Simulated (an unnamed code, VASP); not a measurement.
Given: the input of a run of VASP 6.6.1 on CdS.

INCAR

```
SYSTEM = CdS
ALGO     = Normal         ! electronic algorithm
EDIFF    = 1E-6           ! SCF threshold, eV
ENCUT    = 500            ! plane-wave cutoff, eV
GGA      = LIBXC          ! functional
GGA_COMPAT= .False.      
ISIF     = 2              ! what is computed and relaxed
ISMEAR   = -5             ! smearing method
ISPIN    = 2              ! spin polarisation
LASPH    = .True.         ! aspherical terms in the spheres
LCHARG   = .False.        ! write CHGCAR
LIBXC1   = GGA_X_B88    
LIBXC2   = GGA_C_PBE    
LORBIT   = 11             ! projections on sites
LREAL    = .False.        ! projectors in reciprocal space
LWAVE    = .False.        ! write WAVECAR
MAGMOM   = 0.5 -0.25 0 0  ! initial moments
NBANDS   = 30             ! bands
NELM     = 200            ! most SCF steps
PREC     = Accurate       ! precision mode
SIGMA    = 0.05           ! smearing width, eV
```

Contents of KPOINTS:

```
k-points
0
Gamma
  7 7 4
  0 0 0
```

POSCAR

```
CdS
1.0
    4.0652823512      0.0000000000      0.0000000000
   -2.0326411756      3.5206377897      0.0000000000
    0.0000000000      0.0000000000      6.5994716144
Cd S
2 2
Direct
    0.6666666667      0.3333333333      0.5000000000
    0.3333333333      0.6666666667      0.0000000000
    0.6666666667      0.3333333333      0.8750000000
    0.3333333333      0.6666666667      0.3750000000
```

Potentials or basis: VASP PAW PBE potentials, release 64 (Cd, S).

Command:

```console
$ cat potpaw_PBE.64/Cd/POTCAR potpaw_PBE.64/S/POTCAR > POTCAR
$ mpirun -np 1 vasp_std > vasp.out
```

Task: Set up the same calculation for the unnamed code. Potentials there: all-electron LAPW, non-relativistic.

Result: As run (the cutoff follows the program's own potentials):

File input.yaml:

```yaml
crystal:
  lattice:
    - [4.0652823512, 0.0, 0.0]
    - [-2.0326411756, 3.5206377897, 0.0]
    - [0.0, 0.0, 6.5994716144]
  atoms:
    - { symbol: Cd, position: [0.6666666667, 0.3333333333, 0.5], spin: 0.5 }
    - { symbol: Cd, position: [0.3333333333, 0.6666666667, 0.0], spin: -0.25 }
    - { symbol: S, position: [0.6666666667, 0.3333333333, 0.875] }
    - { symbol: S, position: [0.3333333333, 0.6666666667, 0.375] }
kpoints:
  mp_grid: { grid: [7, 7, 4] }
scf:
  occupations: { method: tetrahedron }
hamiltonian:
  xc: { exchange: b88, correlation: pbe }
  pseudopotentials:
    kind: all_electron
    lapw: { basis_error: 0.0005 }
    relativity: none
magnetization:
  spin_polarized: true
output:
  forces: true
  stress: true
  eigenvalues: true
```

Potentials or basis: all-electron LAPW, non-relativistic.

Launch:

```console
$ dft run input.yaml --threads 2 --pin off --max-ram 6144MiB --backend cpu --events-out ev --progress --plain --runs-dir out
```

Both were run:

|  | VASP | unnamed code | unnamed code less VASP |
| --- | --- | --- | --- |
| gap on the k mesh at the Fermi level (eV) | 1.35 | 1.84 | +0.492 |
| least direct gap on the mesh (eV) | 1.35 | 1.84 | +0.492 |
| pressure (GPa) | 6.8 | 9.0 | +2.17 |
| traceless stress, the component that is largest in VASP (GPa) | 0.59 | 0.54 | -0.051 |
| rms of the force components (eV/Å) | 0.047 | 0.057 | +0.0100 |
| net moment per atom (μB) | 0.00 | 0.00 | 0.000 |

VASP's potentials were made for PBE, not for b88 exchange, pbe correlation. Atom by atom the forces differ by 0.010 eV/Å (rms over components). One of these differences is far larger than is usual between the two programs; its cause wasn't traced. The unnamed code ran all-electron here, and VASP with PAW potentials.

A gap of «none» marks a metal or a gap under the smearing width.

Run times:

- unnamed code: 78 s of wall time on 2 threads of an Arm Neoverse V2, started by `dft run input.yaml --threads 2 --pin off --max-ram 6144MiB --backend cpu --events-out ev --progress --plain --runs-dir out`.

Each run was timed once on a host shared with other jobs, which can slow it. A time includes anything else that the run computed. The unnamed code was a development build.
